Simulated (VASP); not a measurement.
# CsBr (Pm-3m) in VASP: a series of runs, part 2 of 3

VASP 6.6.1. Earlier steps stand in the parts before.

### 4 Elastic constants, PBEsol

This run uses another cell than the first one, of 30.11 Å³/atom.

Input file INCAR:

```
SYSTEM = CsBr
PREC = Accurate
ENCUT = 500
EDIFF = 1E-8
ISMEAR = 0
SIGMA = 0.01
LREAL = .False.
LASPH = .True.
NELM = 120
ALGO = Normal
ISIF = 3
LWAVE = .False.
LCHARG = .True.
GGA = PS
IBRION = 6
NFREE = 2
POTIM = 0.015
NSW = 1
GGA_COMPAT = .False.
```

Input file KPOINTS:

```
Automatic mesh
0
Gamma
  6 6 6
  0 0 0
```

Input file POSCAR:

```
CsBr
1.0
    3.9198139916      0.0000000000      0.0000000000
    0.0000000000      3.9198139916      0.0000000000
    0.0000000000      0.0000000000      3.9198139916
Cs Br
1 1
Direct
    0.0000000000      0.0000000000      0.0000000000
    0.5000000000      0.5000000000      0.5000000000
```

Potentials or basis: VASP PAW PBE potentials, release 64 (Cs_sv, Br).

The run is started by

```console
> cat potpaw_PBE.64/Cs_sv/POTCAR potpaw_PBE.64/Br/POTCAR > POTCAR
> mpirun -np 1 vasp_std > vasp.out
```

OUTCAR:

```text
SYSTEM = CsBr
   PREC = Accurate
   ENCUT = 500
   EDIFF = 1E-8
   ISMEAR = 0
   LREAL = .False.
   LASPH = .True.
   NELM = 120
   ISIF = 3
   GGA = PS
   IBRION = 6
   NFREE = 2
   POTIM = 0.015
   NSW = 1

 ion  position               nearest neighbor table
   1  0.000  0.000  0.000-
   2  0.500  0.500  0.500-

  LATTYP: Found a simple cubic cell.
 ALAT       =     3.9198139916

  Lattice vectors:

 A1 = (   3.9198139916,   0.0000000000,   0.0000000000)
 A2 = (   0.0000000000,   3.9198139916,   0.0000000000)
 A3 = (   0.0000000000,   0.0000000000,   3.9198139916)

Analysis of symmetry for initial positions (statically):
=====================================================================
 Subroutine PRICEL returns:
 Original cell was already a primitive cell.

 Routine SETGRP: Setting up the symmetry group for a
 simple cubic supercell.

 Subroutine GETGRP returns: Found 48 space group operations
 (whereof 48 operations were pure point group operations)
 out of a pool of 48 trial point group operations.

The static configuration has the point symmetry O_h .

Analysis of symmetry for dynamics (positions and initial velocities):
=====================================================================
 Subroutine PRICEL returns:
 Original cell was already a primitive cell.

 Routine SETGRP: Setting up the symmetry group for a
 simple cubic supercell.

 Subroutine GETGRP returns: Found 48 space group operations
 (whereof 48 operations were pure point group operations)
 out of a pool of 48 trial point group operations.

The dynamic configuration has the point symmetry O_h .

 Subroutine INISYM returns: Found 48 space group operations
 (whereof 48 operations are pure point group operations),
 and found     1 'primitive' translations

----------------------------------------------------------------------------------------

                                     Primitive cell

  volume of cell :      60.2277

  direct lattice vectors                    reciprocal lattice vectors
     3.919813992  0.000000000  0.000000000     0.255114146  0.000000000  0.000000000
     0.000000000  3.919813992  0.000000000     0.000000000  0.255114146  0.000000000
     0.000000000  0.000000000  3.919813992     0.000000000  0.000000000  0.255114146

  length of vectors
     3.919813992  3.919813992  3.919813992     0.255114146  0.255114146  0.255114146

  position of ions in fractional coordinates (direct lattice)
     0.000000000  0.000000000  0.000000000
     0.500000000  0.500000000  0.500000000

  ion indices of the primitive-cell ions
   primitive index   ion index
                 1           1
                 2           2

[... 301 lines left out ...]
  ---------------------------------------------------
  ext. energy  EPLUGINS =         0.00000000
  ---------------------------------------------------
  free energy    TOTEN  =        -6.05769913 eV

  energy without entropy =       -6.05769913  energy(sigma->0) =       -6.05769913

 E-fermi :   1.3907     XC(G=0):  -9.5440

 val. band max:        1.3413510536   @ k =   0.0000   0.0000   0.0000
 cond. band min:       5.4994059568   @ k =   0.0000   0.0000   0.0000
 fundamental gap:      4.1580549032
 Fermi energy:         1.3907199881

 k-point     1 :       0.0000    0.0000    0.0000
  band No.  band energies     occupation
      1     -18.3929      2.00000
      2     -11.5773      2.00000
      3      -4.7993      2.00000
      4      -4.7993      2.00000
      5      -4.7991      2.00000
      6       1.3408      2.00000
      7       1.3414      2.00000
      8       1.3414      2.00000
      9       5.4994      0.00000
     10       5.5005      0.00000
     11       6.8432      0.00000
     12      11.0984      0.00000
[... 331 lines left out ...]
 k-point    24 :       0.0000    0.1667    0.1667
  band No.  band energies     occupation
      1     -18.3088      2.00000
      2     -11.6356      2.00000
      3      -5.1651      2.00000
      4      -4.7533      2.00000
      5      -4.6649      2.00000
      6       0.3214      2.00000
      7       1.0915      2.00000
      8       1.1133      2.00000
      9       6.2779      0.00000
     10       6.9597      0.00000
     11       8.0359      0.00000
     12      10.1341      0.00000

 [... further k-points ...]

------------------------ aborting loop because EDIFF is reached ----------------------------------------

  FORCE on cell =-STRESS in cart. coord.  units (eV):
  Direction    XX          YY          ZZ          XY          YZ          ZX
  --------------------------------------------------------------------------------------
  -------------------------------------------------------------------------------------
  Total        2.7100637      2.7111991      2.7111991      0.0000000      0.0000000      0.0000000
  in kB       72.0931019     72.1233052     72.1233052      0.0000000      0.0000000      0.0000000
  external PRESSURE =      72.1132375 kB  Pullay stress =       0.0000000 kB
[... 17 lines left out ...]
  FREE ENERGIE OF THE ION-ELECTRON SYSTEM (eV)
  ---------------------------------------------------
  free  energy   TOTEN  =        -6.0576991308 eV

  energy  without entropy=       -6.0576991308  energy(sigma->0) =       -6.05769913

 INTERNAL STRAIN TENSORS FROM STRAINED CELLS
 ============================================

 INTERNAL STRAIN TENSOR FOR ION    1 for displacements in x,y,z  (eV/Angst):
          X           Y           Z          XY          YZ          ZX
  --------------------------------------------------------------------------------
  x     0.00000     0.00000     0.00000     0.00000     0.00000     0.00000
  y     0.00000     0.00000     0.00000    -0.00000     0.00000     0.00000
  z     0.00000     0.00000     0.00000     0.00000     0.00000     0.00000

 INTERNAL STRAIN TENSORS FROM DISPLACED ATOMS
 ============================================

 INTERNAL STRAIN TENSOR FOR ION    1 for displacements in x,y,z  (eV/Angst):
          X           Y           Z          XY          YZ          ZX
  --------------------------------------------------------------------------------
  x     0.00000     0.00000     0.00000     0.00000     0.00000     0.00000
  y     0.00000     0.00000     0.00000     0.00000     0.00000     0.00000
  z     0.00000     0.00000     0.00000     0.00000     0.00000     0.00000

 INTERNAL STRAIN TENSOR FOR ION    2 for displacements in x,y,z  (eV/Angst):
          X           Y           Z          XY          YZ          ZX
  --------------------------------------------------------------------------------
  x     0.00000     0.00000     0.00000     0.00000     0.00000     0.00000
  y     0.00000     0.00000     0.00000     0.00000     0.00000     0.00000
  z     0.00000     0.00000     0.00000     0.00000     0.00000     0.00000

 Eigenvectors and eigenvalues of the dynamical matrix
 ----------------------------------------------------

   1 f  =    3.724293 THz    23.400422 2PiTHz  124.229034 cm-1    15.402430 meV
             X         Y         Z           dx          dy          dz
      0.000000  0.000000  0.000000     0.612232   -0.000000   -0.000000
      1.959907  1.959907  1.959907    -0.790679    0.000000    0.000000
[... 21 lines left out ...]
   6 f/i=    0.002516 THz     0.015809 2PiTHz    0.083930 cm-1     0.010406 meV
             X         Y         Z           dx          dy          dz
      0.000000  0.000000  0.000000    -0.000000   -0.000000   -0.790679
      1.959907  1.959907  1.959907     0.000000    0.000000   -0.612232

--------------------------------------------------------------------------------------------------------

 ELASTIC MODULI CONTR FROM IONIC RELAXATION (kBar)
 Direction    XX          YY          ZZ          XY          YZ          ZX
 --------------------------------------------------------------------------------
 XX           0.0000      0.0000      0.0000      0.0000      0.0000      0.0000
 YY           0.0000      0.0000      0.0000      0.0000      0.0000      0.0000
 ZZ           0.0000      0.0000      0.0000      0.0000      0.0000      0.0000
 XY           0.0000      0.0000      0.0000      0.0000      0.0000      0.0000
 YZ           0.0000      0.0000      0.0000      0.0000      0.0000      0.0000
 ZX           0.0000      0.0000      0.0000      0.0000      0.0000      0.0000
 --------------------------------------------------------------------------------

 TOTAL ELASTIC MODULI (kBar)
 Direction    XX          YY          ZZ          XY          YZ          ZX
 --------------------------------------------------------------------------------
 XX         590.3261    329.1160    329.1160      0.0000      0.0000     -0.0000
 YY         329.1160    590.3261    329.1160      0.0000      0.0000     -0.0000
 ZZ         329.1160    329.1160    590.3261      0.0000      0.0000      0.0000
 XY           0.0000      0.0000      0.0000    323.1300      0.0000      0.0000
 YZ           0.0000      0.0000      0.0000      0.0000    323.1300      0.0000
 ZX          -0.0000     -0.0000      0.0000      0.0000      0.0000    323.1300
 --------------------------------------------------------------------------------
```

OSZICAR:

```text
N       E                     dE             d eps       ncg     rms          rms(c)
DAV:   1     0.943859480544E+02    0.94386E+02   -0.70456E+03   480   0.114E+03
DAV:   2    -0.241610589483E+00   -0.94628E+02   -0.87385E+02   708   0.186E+02
DAV:   3    -0.622491189148E+01   -0.59833E+01   -0.59608E+01   576   0.537E+01
DAV:   4    -0.627159995557E+01   -0.46688E-01   -0.46673E-01   540   0.558E+00
[... 200 lines left out ...]
DAV:   4    -0.605769747819E+01    0.33723E-04   -0.19613E-04  1080   0.866E-02    0.203E-02
DAV:   5    -0.605769930046E+01   -0.18223E-05   -0.25707E-05  1044   0.288E-02    0.831E-03
DAV:   6    -0.605769920428E+01    0.96173E-07   -0.10897E-06  1112   0.881E-03    0.423E-03
DAV:   7    -0.605769913904E+01    0.65247E-07   -0.59823E-07  1080   0.477E-03    0.395E-03
DAV:   8    -0.605769913084E+01    0.81990E-08   -0.74510E-08  1088   0.176E-03
  17 F= -.60576991E+01 E0= -.60576991E+01  d E =-.174200E-14
```

stdout:

```text
POSCAR found type information on POSCAR CsBr
 POSCAR found :  2 types and       2 ions
 scaLAPACK will be used
 -----------------------------------------------------------------------------
|                                                                             |
|                                                                             |
|     You enforced a specific xc type in the INCAR file but a different       |
|     I HOPE YOU KNOW WHAT YOU ARE DOING!                                     |
|                                                                             |
[... 33 lines left out ...]
 Finite differences progress:
 bond charge predicted
 Finite differences progress:
 bond charge predicted
 Finite differences progress:
 bond charge predicted
 Finite differences progress:
 bond charge predicted
 Finite differences progress:
 bond charge predicted
 Finite differences progress:
```

It took 6.6 min on 1 thread of Oxide Virtual Turin-like, shared host; peak memory 0.21 GiB.

Results:

```yaml
Elastic_constants_C11_C12_C44: 66, 40, 32 GPa
Voigt_bulk_modulus: 49 GPa
Highest_phonon_frequency_at_Γ_LO-TO_splitting_left_out: 124 cm⁻¹
```

Phonon frequencies in cm⁻¹ (negative: imaginary):
```
              q point        frequencies
(0.000, 0.000, 0.000)  0 0 0 124 124 124
```

Elastic tensor in Voigt notation (GPa, in the Cartesian axes of the cell as first typed):
```
66 40 40  0  0  0
40 66 40  0  0  0
40 40 66  0  0  0
 0  0  0 32  0  0
 0  0  0  0 32  0
 0  0  0  0  0 32
```

Clamped-ion elastic tensor (GPa):
```
66 40 40  0  0  0
40 66 40  0  0  0
40 40 66  0  0  0
 0  0  0 32  0  0
 0  0  0  0 32  0
 0  0  0  0  0 32
```

Pressure term: the cell is under a pressure of 7.2 GPa, the mean of the first three numbers on the first "in kB" line of OUTCAR. That line isn't among those quoted here. VASP's IBRION = 6 tables leave the pressure out of the nine constants of the upper-left block (C11, C12, …, C33). This is a convention, and it matters only for a stressed cell: the moduli and the test of stability need the slopes of stress against strain, which include it. So 7.2 GPa was added to those nine, and the others, such as C44, are unchanged. That makes C11 66 GPa in place of 59, and the Voigt bulk modulus 49 GPa in place of 42. The table in the OUTCAR excerpt is as VASP printed it.

Caveat: the cell is under stress, which shifts elastic constants; the PAW data sets were made with another functional, which shifts forces and pressure a little; spin-orbit coupling is left out, which moves the levels of the heavy elements.

### 5 Elastic constants, PBEsol

This run uses another cell than the first one, of 32.39 Å³/atom.

Input file INCAR:

```
SYSTEM = CsBr
PREC     = Accurate       ! precision mode
ENCUT    = 500            ! plane-wave cutoff, eV
EDIFF    = 1E-8           ! SCF threshold, eV
ISMEAR   = 0              ! smearing method
SIGMA    = 0.01           ! smearing width, eV
LREAL    = .False.        ! projectors in reciprocal space
LASPH    = .True.         ! aspherical terms in the spheres
NELM     = 120            ! most SCF steps
ALGO     = Normal         ! electronic algorithm
ISIF     = 3              ! what is computed and relaxed
LWAVE    = .False.        ! write WAVECAR
LCHARG   = .False.        ! write CHGCAR
GGA      = PS             ! functional
NBANDS   = 15             ! bands
IBRION   = 6              ! ionic algorithm
NFREE    = 2            
POTIM    = 0.015          ! step
NSW      = 1              ! ionic steps
GGA_COMPAT= .False.
```

KPOINTS is that of step 4.

Input file POSCAR:

```
CsBr
1.0
    4.0163359718      0.0000000000      0.0000000000
    0.0000000000      4.0163359718      0.0000000000
    0.0000000000      0.0000000000      4.0163359718
Cs Br
1 1
Direct
    0.0000000000      0.0000000000      0.0000000000
    0.5000000000      0.5000000000      0.5000000000
```

Potentials or basis: VASP PAW PBE potentials, release 64 (Cs_sv, Br).

The run is started by

```console
> cat potpaw_PBE.64/Cs_sv/POTCAR potpaw_PBE.64/Br/POTCAR > POTCAR
> mpirun -np 1 vasp_std > vasp.out
```

OUTCAR:

```text
SYSTEM = CsBr
   PREC = Accurate
   ENCUT = 500
   EDIFF = 1E-8
   ISMEAR = 0
   LREAL = .False.
   LASPH = .True.
   NELM = 120
   ISIF = 3
   GGA = PS
   IBRION = 6
   NFREE = 2
   POTIM = 0.015
   NSW = 1

 ion  position               nearest neighbor table
   1  0.000  0.000  0.000-
   2  0.500  0.500  0.500-

  LATTYP: Found a simple cubic cell.
 ALAT       =     4.0163359718

  Lattice vectors:

 A1 = (   4.0163359718,   0.0000000000,   0.0000000000)
 A2 = (   0.0000000000,   4.0163359718,   0.0000000000)
 A3 = (   0.0000000000,   0.0000000000,   4.0163359718)

[... 850 lines left out ...]
          X           Y           Z          XY          YZ          ZX
  --------------------------------------------------------------------------------
  x     0.00000     0.00000     0.00000     0.00000     0.00000     0.00000
  y     0.00000     0.00000     0.00000     0.00000     0.00000     0.00000
  z     0.00000     0.00000     0.00000     0.00000     0.00000     0.00000

 INTERNAL STRAIN TENSOR FOR ION    2 for displacements in x,y,z  (eV/Angst):
          X           Y           Z          XY          YZ          ZX
  --------------------------------------------------------------------------------
  x     0.00000     0.00000     0.00000     0.00000     0.00000     0.00000
  y     0.00000     0.00000     0.00000     0.00000     0.00000     0.00000
  z     0.00000     0.00000     0.00000     0.00000     0.00000     0.00000

 Eigenvectors and eigenvalues of the dynamical matrix
 ----------------------------------------------------

   1 f  =    3.193708 THz    20.066660 2PiTHz  106.530635 cm-1    13.208109 meV
             X         Y         Z           dx          dy          dz
      0.000000  0.000000  0.000000    -0.001543    0.000431   -0.614060
      2.008168  2.008168  2.008168     0.001984   -0.000554    0.789255
[... 21 lines left out ...]
   6 f/i=    0.005243 THz     0.032943 2PiTHz    0.174887 cm-1     0.021683 meV
             X         Y         Z           dx          dy          dz
      0.000000  0.000000  0.000000     0.293288    0.728434   -0.079335
      2.008168  2.008168  2.008168     0.228185    0.566740   -0.061725

--------------------------------------------------------------------------------------------------------

 ELASTIC MODULI CONTR FROM IONIC RELAXATION (kBar)
 Direction    XX          YY          ZZ          XY          YZ          ZX
 --------------------------------------------------------------------------------
 XX           0.0000      0.0000      0.0000      0.0000      0.0000      0.0000
 YY           0.0000      0.0000      0.0000      0.0000      0.0000      0.0000
 ZZ           0.0000      0.0000      0.0000      0.0000      0.0000      0.0000
 XY           0.0000      0.0000      0.0000      0.0000      0.0000      0.0000
 YZ           0.0000      0.0000      0.0000      0.0000      0.0000      0.0000
 ZX           0.0000      0.0000      0.0000      0.0000      0.0000      0.0000
 --------------------------------------------------------------------------------

 TOTAL ELASTIC MODULI (kBar)
 Direction    XX          YY          ZZ          XY          YZ          ZX
 --------------------------------------------------------------------------------
 XX         484.5165    230.8863    230.8863      0.0000      0.0000      0.0000
 YY         230.8863    484.5165    230.8863     -0.0000      0.0000     -0.0000
 ZZ         230.8863    230.8863    484.5165      0.0000     -0.0000     -0.0000
 XY           0.0000     -0.0000      0.0000    226.5545      0.0000      0.0000
 YZ           0.0000      0.0000     -0.0000      0.0000    226.5545      0.0000
 ZX           0.0000     -0.0000     -0.0000      0.0000      0.0000    226.5545
 --------------------------------------------------------------------------------
```

stdout:

```text
POSCAR found type information on POSCAR CsBr
 POSCAR found :  2 types and       2 ions
 scaLAPACK will be used
 -----------------------------------------------------------------------------
|                                                                             |
|                                                                             |
|     You enforced a specific xc type in the INCAR file but a different       |
|     I HOPE YOU KNOW WHAT YOU ARE DOING!                                     |
|                                                                             |
[... 33 lines left out ...]
 Finite differences progress:
 bond charge predicted
 Finite differences progress:
 bond charge predicted
 Finite differences progress:
 bond charge predicted
 Finite differences progress:
 bond charge predicted
 Finite differences progress:
 bond charge predicted
 Finite differences progress:
```

Run time: 8.6 min. Hardware: 1 thread of Oxide Virtual Turin-like, shared host; peak memory 0.23 GiB.

Results:

```
Elastic constants C11, C12, C44                         : 53, 27, 23 GPa
Voigt bulk modulus                                      : 36 GPa
Highest phonon frequency at Γ, LO-TO splitting left out : 107 cm⁻¹
```

Phonon frequencies in cm⁻¹ (negative: imaginary):
```tsv
q point	frequencies
(0.000, 0.000, 0.000)	0 0 0 107 107 107
```

Elastic tensor in Voigt notation (GPa, in the Cartesian axes of the cell as first typed):
```
53 27 27  0  0  0
27 53 27  0  0  0
27 27 53  0  0  0
 0  0  0 23  0  0
 0  0  0  0 23  0
 0  0  0  0  0 23
```

Clamped-ion elastic tensor (GPa):
```
53 27 27  0  0  0
27 53 27  0  0  0
27 27 53  0  0  0
 0  0  0 23  0  0
 0  0  0  0 23  0
 0  0  0  0  0 23
```

Pressure term: here the cell is under a pressure of 4.1 GPa, so 4.1 GPa was added to the nine constants of the upper-left block (C11, C12, …, C33). That makes C11 53 GPa in place of 48, and the Voigt bulk modulus 36 GPa in place of 32. The table in the OUTCAR excerpt is as VASP printed it.

Caveat: the cell is under stress, which shifts elastic constants; the PAW data sets were made with another functional, which shifts forces and pressure a little; spin-orbit coupling is left out, which moves the levels of the heavy elements.

[end of part 2 of 3]
